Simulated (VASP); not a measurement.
Li3Si2N3, 8 atoms in the cell. The typed cell holds 8 atoms: a = 4.602 Å, b = 4.698 Å, c = 4.732 Å, α = 63.62°, β = 69.22°, γ = 70.34°. The cell was generated, and may not be a known phase.

* Program: VASP 6.6.1
* Task: single point
* Functional: PBE
* Potentials or basis: VASP PAW PBE potentials, release 64 (Li_sv, Si, N)
* Cutoff: 520 eV
* k mesh: 6 × 8 × 8
* Occupations: gaussian, width 0.02 eV
* Spin: no spin polarisation
* Dipole correction: no
* Further INCAR settings: ALGO = Normal; EDIFF = 1e-06; NBANDS = 26

Potentials or basis: VASP PAW PBE potentials, release 64 (Li_sv, Si, N).

Command:

```sh
$ cat potpaw_PBE.64/Li_sv/POTCAR potpaw_PBE.64/Si/POTCAR potpaw_PBE.64/N/POTCAR > POTCAR
$ mpirun -np 1 vasp_std > vasp.out
```

Hardware: 1 thread of AMD EPYC 7R43 64-Core Processor (Zen 3) (shared host).

Problem. How long does it take, and how much memory?

Solution. It took 13 min on 1 thread of AMD EPYC 7R43 64-Core Processor (Zen 3) (shared host), peak memory 0.39 GiB. Counts: scf iterations 14, k points 196.
